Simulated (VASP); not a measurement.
# Si (a cell with a defect) in VASP: single point with PBEsol

Aim: the single point of Si (a cell with a defect) with PBEsol.

Everything below comes from runs of VASP 6.6.1. Logs are shortened: lines on timing, memory, paths and dates and some standing lists are left out, and cuts for length are marked.

### 1 The cell of the first run

The cell holds a defect, 63 atoms: a = 10.866 Å, b = 10.866 Å, c = 10.866 Å, α = 90.00°, β = 90.00°, γ = 90.00°.

### 2 Single point, PBEsol, collinear spin

Contents of INCAR:

```
ALGO = Normal
EDIFF = 1E-7
ENCUT = 520
GGA = PS
ISIF = 2
ISMEAR = -1
ISPIN = 2
LASPH = True
LCHARG = False
LORBIT = 11
LREAL = Auto
LWAVE = False
MAGMOM = 0 0 0 0 0 0 0 0 0 0 0 0 0 0 0.5 0 0 0 0 0 0 0 0 0 0.5 0 0 0 0 0 0 0 0 0 0 0 0 0 0 0 0 0.5 0 0 0 0 0 0 0 0 0 0 0 0 0 0 0 0 0 0.5 0 0 0
NBANDS = 167
NELM = 150
PREC = Accurate
SIGMA = 0.05
```

Contents of KPOINTS:

```
k-points
0
Gamma
  1 1 1
```

Contents of POSCAR:

```
Si
1.0
   10.8655790000      0.0000000000      0.0000000000
    0.0000000000     10.8655790000      0.0000000000
    0.0000000000      0.0000000000     10.8655790000
Si
63
Direct
    0.9994450000      0.0003680000      0.0003360000
    0.9985730000      0.0010580000      0.5011180000
    0.9986300000      0.5013410000      0.0010230000
    0.9995790000      0.5001950000      0.5001480000
    0.4983160000      0.0011290000      0.0008030000
    0.4995260000      0.0001420000      0.5001920000
    0.4995180000      0.5001740000      0.0001910000
    0.1250280000      0.1247670000      0.1248870000
    0.1260620000      0.1251310000      0.6252270000
    0.1260800000      0.6250900000      0.1253040000
    0.1259890000      0.6239780000      0.6241070000
    0.6251840000      0.1265170000      0.1265320000
    0.6246270000      0.1244780000      0.6253320000
    0.6246410000      0.6252040000      0.1245250000
    0.6225500000      0.6193740000      0.6195720000
    0.2495270000      0.2502110000      0.9991080000
    0.2508750000      0.2516390000      0.4992790000
    0.2501470000      0.7494900000      0.9989460000
    0.2521940000      0.7473780000      0.4994120000
    0.7488550000      0.2506840000      0.9998400000
    0.7460940000      0.2536030000      0.5018680000
    0.7494050000      0.7502050000      0.9990170000
    0.7478220000      0.7486390000      0.4991130000
    0.3744570000      0.3751370000      0.1245300000
    0.3797510000      0.3774990000      0.6194550000
    0.3744550000      0.8737890000      0.1251150000
    0.3756510000      0.8736520000      0.6240630000
    0.8731570000      0.3745000000      0.1263950000
    0.8753280000      0.3751050000      0.6252670000
    0.8748800000      0.8748420000      0.1247260000
    0.8742620000      0.8737290000      0.6251170000
    0.2495440000      0.9991240000      0.2502890000
    0.2502420000      0.9989670000      0.7496010000
    0.2509530000      0.4991450000      0.2517970000
    0.2522900000      0.4993480000      0.7474930000
    0.7490450000      0.9999480000      0.2506660000
    0.7494930000      0.9990990000      0.7503070000
    0.7461600000      0.5018690000      0.2536880000
    0.7480330000      0.4990650000      0.7487800000
    0.3745110000      0.1246650000      0.3751300000
    0.3745520000      0.1255630000      0.8734450000
    0.3797330000      0.6201920000      0.3769000000
    0.3757570000      0.6241050000      0.8736280000
    0.8732310000      0.1267360000      0.3742560000
    0.8750040000      0.1249690000      0.8747850000
    0.8753470000      0.6254920000      0.3750350000
    0.8744590000      0.6254420000      0.8735340000
    0.9998940000      0.2508850000      0.2505260000
    0.0008130000      0.2502660000      0.7501750000
    0.0007550000      0.7503660000      0.2500280000
    0.0007260000      0.7497120000      0.7493530000
    0.4980100000      0.2538810000      0.2537590000
    0.5004660000      0.2520270000      0.7483410000
    0.5005920000      0.7489340000      0.2514920000
    0.5004260000      0.7471460000      0.7470210000
    0.1246120000      0.3756960000      0.3757930000
    0.1250640000      0.3755890000      0.8747710000
    0.1250650000      0.8746720000      0.3755390000
    0.1245800000      0.8752240000      0.8751920000
    0.6194600000      0.3805480000      0.3805450000
    0.6238400000      0.3757360000      0.8750860000
    0.6239350000      0.8751090000      0.3757590000
    0.6240380000      0.8746560000      0.8746010000
```

Potentials or basis: VASP PAW PBE potentials, release 64 (Si).

Started as:

```
$ cat potpaw_PBE.64/Si/POTCAR > POTCAR
$ mpirun -np 1 vasp_gam > vasp.out
```

OUTCAR:

```text
EDIFF = 1E-7
   ENCUT = 520
   GGA = PS
   ISIF = 2
   ISMEAR = -1
   ISPIN = 2
   LASPH = True
   LORBIT = 11
   LREAL = Auto
   NELM = 150
   PREC = Accurate

 ion  position               nearest neighbor table
   1  0.999  0.000  0.000-  30 2.35   8 2.35  45 2.35  59 2.36
   2  0.999  0.001  0.501-  31 2.36   9 2.36  44 2.37  58 2.37
   3  0.999  0.501  0.001-  10 2.36  47 2.36  28 2.37  57 2.37
   4  1.000  0.500  0.500-  56 2.35  11 2.35  29 2.35  46 2.35
   5  0.498  0.001  0.001-  26 2.36  41 2.36  12 2.37  63 2.37
   6  0.500  0.000  0.500-  62 2.35  27 2.35  13 2.35  40 2.35
   7  0.500  0.500  0.000-  61 2.35  43 2.35  24 2.35  14 2.35
   8  0.125  0.125  0.125-   1 2.35  32 2.36  16 2.36  48 2.36
   9  0.126  0.125  0.625-  33 2.35  49 2.35   2 2.36  17 2.37
  10  0.126  0.625  0.125-  18 2.35  50 2.35   3 2.36  34 2.37
  11  0.126  0.624  0.624-   4 2.35  19 2.35  35 2.35  51 2.36
  12  0.625  0.127  0.127-  20 2.35  36 2.35   5 2.37  52 2.39
  13  0.625  0.124  0.625-  21 2.35   6 2.35  53 2.35  37 2.35
  14  0.625  0.625  0.125-  38 2.35   7 2.35  54 2.35  22 2.35
  15  0.623  0.619  0.620-  23 2.35  39 2.35  55 2.37
  16  0.250  0.250  0.999-  57 2.35  24 2.35  41 2.35   8 2.36
  17  0.251  0.252  0.499-  56 2.35  40 2.35  25 2.35   9 2.37
[... 40 lines left out ...]
  58  0.125  0.875  0.376-  50 2.35  32 2.35  19 2.37   2 2.37
  59  0.125  0.875  0.875-  33 2.35  18 2.35  51 2.35   1 2.36
  60  0.619  0.381  0.381-  38 2.35  52 2.35  21 2.35
  61  0.624  0.376  0.875-  39 2.35  53 2.35   7 2.35  20 2.35
  62  0.624  0.875  0.376-  23 2.34  54 2.34   6 2.35  36 2.35
  63  0.624  0.875  0.875-  37 2.35  22 2.35   5 2.37  55 2.38

  LATTYP: Found a simple cubic cell.
 ALAT       =    10.8655790000

  Lattice vectors:

 A1 = (  10.8655790000,   0.0000000000,   0.0000000000)
 A2 = (   0.0000000000,  10.8655790000,   0.0000000000)
 A3 = (   0.0000000000,   0.0000000000,  10.8655790000)

Analysis of symmetry for initial positions (statically):
=====================================================================
 Subroutine PRICEL returns:
 Original cell was already a primitive cell.

 Routine SETGRP: Setting up the symmetry group for a
 simple cubic supercell.

 Subroutine GETGRP returns: Found  1 space group operations
 (whereof  1 operations were pure point group operations)
 out of a pool of 48 trial point group operations.

The static configuration has the point symmetry C_1 .

Analysis of symmetry for dynamics (positions and initial velocities):
=====================================================================
 Subroutine PRICEL returns:
 Original cell was already a primitive cell.

 Routine SETGRP: Setting up the symmetry group for a
 simple cubic supercell.

 Subroutine GETGRP returns: Found  1 space group operations
 (whereof  1 operations were pure point group operations)
 out of a pool of 48 trial point group operations.

The dynamic configuration has the point symmetry C_1 .

Analysis of structural, dynamic, and magnetic symmetry:
=====================================================================
 Subroutine PRICEL returns:
 Original cell was already a primitive cell.

 Routine SETGRP: Setting up the symmetry group for a
 simple cubic supercell.

 Subroutine GETGRP returns: Found  1 space group operations
 (whereof  1 operations were pure point group operations)
 out of a pool of 48 trial point group operations.

The overall configuration has the point symmetry C_1 .

 Subroutine INISYM returns: Found  1 space group operations
 (whereof  1 operations are pure point group operations),
 and found     1 'primitive' translations

----------------------------------------------------------------------------------------

                                     Primitive cell

  volume of cell :    1282.7990

  direct lattice vectors                    reciprocal lattice vectors
    10.865579000  0.000000000  0.000000000     0.092033752  0.000000000  0.000000000
     0.000000000 10.865579000  0.000000000     0.000000000  0.092033752  0.000000000
     0.000000000  0.000000000 10.865579000     0.000000000  0.000000000  0.092033752
[... 181 lines left out ...]
   NELM   =    150;   NELMIN=  2; NELMDL= -5     # of ELM steps
   EDIFF  = 0.1E-06   stopping-criterion for ELM
   LREAL  =      T    real-space projection
   EDIFFG = 0.1E-05   stopping-criterion for IOM
   NSW    =      0    number of steps for IOM
   IBRION =     -1    ionic relax: 0-MD 1-quasi-New 2-CG
   NFREE  =      0    steps in history (QN), initial steepest desc. (CG)
   ISIF   =      2    stress and relaxation
   ISYM   =      2    0-nonsym 1-usesym 2-fastsym
   POTIM  = 0.5000    time-step for ionic-motion
   TEBEG  =    0.0;   TEEND  =   0.0 temperature during run
   PSTRESS=    0.0 pullay stress
   NELECT =     252.0000    total number of electrons
   NUPDOWN=      -1.0000    fix difference up-down
   EMIN   =  10.00;   EMAX   =-10.00  energy-range for DOS
   EFERMI =   0.00;   METHOD = LEGACY
   ISMEAR =    -1;   SIGMA  =   0.05  broadening in eV -4-tet -1-fermi 0-gaus
   EFERMI_NEDOS =   21; number of points for ismear=-14 and -15
   IALGO  =     38    algorithm
   IMIX   =      4    mixing-type and parameters
     AMIX     =   0.40;   BMIX     =  1.00
     AMIX_MAG =   1.60;   BMIX_MAG =  1.00
  volume/ion in A,a.u.               =      20.36       137.41
  Fermi-wavevector in a.u.,A,eV,Ry     =   0.951675  1.798406 12.322605  0.905686
  Thomas-Fermi vector in A             =   2.080167
   LORBIT       =     11    0 simple, 1 ext, 2 COOP (PROOUT), +10 PAW based schemes
   GGA     = PS    functional components
   LHFCALC =     F    Hartree Fock is set to
   AEXX    =    0.0000 exact exchange contribution
   IVDW    =     0    specifies the selected vdW correction
   LEPSILON=     F    determine dielectric tensor
   LRPA    =     F    only Hartree local field effects (RPA)
 spin polarized calculation
  energy-cutoff  :      520.00
  volume of cell :     1282.80
 maximum number of plane-waves:     17253
 NGX is ok and might be reduce to    84

 number of electron     251.9999982 magnetization       0.9600154

 Free energy of the ion-electron system (eV)
  ---------------------------------------------------
  ext. energy  EPLUGINS =         0.00000000
  ---------------------------------------------------
  free energy    TOTEN  =      -352.15912270 eV

  energy without entropy =     -351.93710419  energy(sigma->0) =     -352.04811344

 E-fermi :   6.1319     XC(G=0):  -9.4800

 val. band max:        6.1256082307   @ k =   0.0000   0.0000   0.0000
 cond. band min:       6.1947288559   @ k =   0.0000   0.0000   0.0000
 fundamental gap:      0.0691206252
 Fermi energy:         6.1319121946

 spin component 1

 k-point     1 :       0.0000    0.0000    0.0000
  band No.  band energies     occupation
      1      -6.2898      1.00000
      2      -5.2391      1.00000
      3      -5.2390      1.00000
      4      -5.2313      1.00000
      5      -5.2309      1.00000
      6      -5.2218      1.00000
[... 130 lines left out ...]
    137       6.7533      0.00000
    138       6.8079      0.00000
 Fermi energy:         6.1319121946

 spin component 2

 k-point     1 :       0.0000    0.0000    0.0000
  band No.  band energies     occupation
      1      -6.2786      1.00000
      2      -5.2282      1.00000
      3      -5.2281      1.00000
      4      -5.2189      1.00000
      5      -5.2187      1.00000
      6      -5.2141      1.00000
[... 130 lines left out ...]
    137       6.7697      0.00000
    138       6.8309      0.00000
 [bands above 138 left out]

------------------------ aborting loop because EDIFF is reached ----------------------------------------

  FORCE on cell =-STRESS in cart. coord.  units (eV):
  Direction    XX          YY          ZZ          XY          YZ          ZX
  --------------------------------------------------------------------------------------
  -------------------------------------------------------------------------------------
  Total        0.5460256      0.4661834      0.4551859      1.6512897     -1.8239965      1.6681000
  in kB        0.6819695      0.5822491      0.5685135      2.0624111     -2.2781166      2.0834067
  external PRESSURE =       0.6109107 kB  Pullay stress =       0.0000000 kB

 VOLUME and BASIS-vectors are now :
 -----------------------------------------------------------------------------
  energy-cutoff  :      520.00
  volume of cell :     1282.80
      direct lattice vectors                 reciprocal lattice vectors
    10.865579000  0.000000000  0.000000000     0.092033752  0.000000000  0.000000000
     0.000000000 10.865579000  0.000000000     0.000000000  0.092033752  0.000000000
     0.000000000  0.000000000 10.865579000     0.000000000  0.000000000  0.092033752

 POSITION                                       TOTAL-FORCE (eV/Angst)
 -----------------------------------------------------------------------------------
     10.85955      0.00400      0.00365         0.008554     -0.008980     -0.015546
     10.85007      0.01150      5.44494         0.026500     -0.023438     -0.101205
     10.85069      5.44736      0.01112         0.022599     -0.099370     -0.036095
     10.86100      5.43491      5.43440        -0.017911      0.015473      0.006681
      5.41449      0.01227      0.00873         0.107063     -0.019103     -0.019398
      5.42764      0.00154      5.43488        -0.013801      0.016449      0.011337
[... 55 lines left out ...]
      6.77942      9.50857      4.08284         0.002561      0.042183     -0.007893
      6.78053      9.50364      9.50305         0.020536      0.020280      0.020665
 -----------------------------------------------------------------------------------
    total drift:                               -0.003127     -0.006167     -0.009463

  FREE ENERGIE OF THE ION-ELECTRON SYSTEM (eV)
  ---------------------------------------------------
  free  energy   TOTEN  =      -352.1591226956 eV

  energy  without entropy=     -351.9371041894  energy(sigma->0) =     -352.04811344

 total charge

# of ion       s       p       d       tot
------------------------------------------
    1        0.740   0.953   0.000   1.692
    2        0.749   0.932   0.000   1.680
    3        0.749   0.932   0.000   1.680
    4        0.738   0.959   0.000   1.697
    5        0.749   0.932   0.000   1.680
    6        0.738   0.959   0.000   1.697
[... 55 lines left out ...]
   62        0.740   0.958   0.000   1.698
   63        0.746   0.936   0.000   1.682
--------------------------------------------------
tot         46.951  59.254   0.000 106.205

 magnetization (x)

# of ion       s       p       d       tot
------------------------------------------
    1       -0.000  -0.001   0.000  -0.001
    2       -0.000   0.004   0.000   0.004
    3       -0.000   0.004   0.000   0.004
    4       -0.000  -0.001   0.000  -0.001
    5       -0.000   0.004   0.000   0.004
    6       -0.000  -0.001   0.000  -0.001
[... 55 lines left out ...]
   62        0.000   0.000   0.000   0.000
   63        0.001   0.003   0.000   0.004
--------------------------------------------------
tot          0.074   0.266   0.000   0.339
```

Run time: 23 min. Hardware: 1 thread of Intel Xeon 8481C, shared host; peak memory 1.5 GiB.

Results:

```yaml
Free_energy: -352.1591 eV
Pressure: 0.1 GPa
Largest_force: 0.117 eV/Å
Net_moment: 0.96 μB per cell
Site_moments: Si -0.00, +0.00, +0.01, +0.06, +0.02 (each value once) μB
Valence_electrons_inside_the_program's_atomic_spheres: Si 1.69, 1.68, 1.70, 1.63 (each value once)
```

Forces in eV/Å, atoms in the order of the input:
```
Si   0.009 -0.009 -0.016
Si   0.026 -0.023 -0.101
Si   0.023 -0.099 -0.036
Si  -0.018  0.015  0.007
Si   0.107 -0.019 -0.019
Si  -0.014  0.016  0.011
Si  -0.013  0.015  0.009
Si  -0.038  0.019  0.008
Si  -0.032  0.016  0.100
Si  -0.025  0.108  0.018
Si  -0.031  0.019  0.017
Si  -0.043  0.012  0.012
Si  -0.018  0.005 -0.006
Si  -0.014  0.003  0.005
Si  -0.052  0.046  0.047
Si   0.017 -0.024  0.009
Si   0.051 -0.014 -0.069
Si   0.027 -0.028  0.005
Si   0.047 -0.043  0.033
Si   0.042 -0.035  0.004
Si   0.079 -0.073 -0.018
Si   0.024 -0.014  0.012
Si   0.024 -0.053 -0.057
Si  -0.001  0.015  0.010
Si  -0.042  0.051  0.054
Si  -0.104  0.026  0.023
Si  -0.017  0.032  0.011
Si  -0.022  0.040  0.013
Si  -0.012  0.012  0.001
Si  -0.014  0.033  0.012
Si  -0.020  0.026  0.096
Si   0.027  0.005 -0.022
Si   0.027  0.005 -0.028
Si   0.054 -0.063 -0.019
Si   0.048  0.036 -0.050
Si   0.029 -0.005 -0.031
Si   0.026  0.011 -0.015
Si   0.081 -0.016 -0.074
Si   0.019 -0.055 -0.051
Si   0.002  0.001  0.017
Si  -0.099  0.020  0.026
Si  -0.044  0.049  0.053
Si  -0.019  0.015  0.033
Si  -0.013  0.009  0.045
Si  -0.017  0.006  0.033
Si  -0.007 -0.008  0.015
Si  -0.021  0.090  0.030
Si   0.000 -0.040 -0.036
Si  -0.010 -0.024 -0.019
Si  -0.008 -0.022 -0.021
Si   0.002 -0.025 -0.023
Si   0.015 -0.082 -0.082
Si   0.059 -0.018 -0.045
Si   0.058 -0.054 -0.015
Si  -0.029 -0.038 -0.033
Si  -0.036  0.003  0.002
Si  -0.030 -0.025  0.032
Si  -0.032  0.035 -0.021
Si  -0.028  0.018  0.022
Si  -0.031  0.034  0.037
Si   0.002  0.001  0.030
Si   0.003  0.042 -0.008
Si   0.021  0.020  0.021
```

Caveat: the k points lie up to 0.58 Å⁻¹ apart; the PAW data sets were made with another functional, which shifts forces and pressure a little.
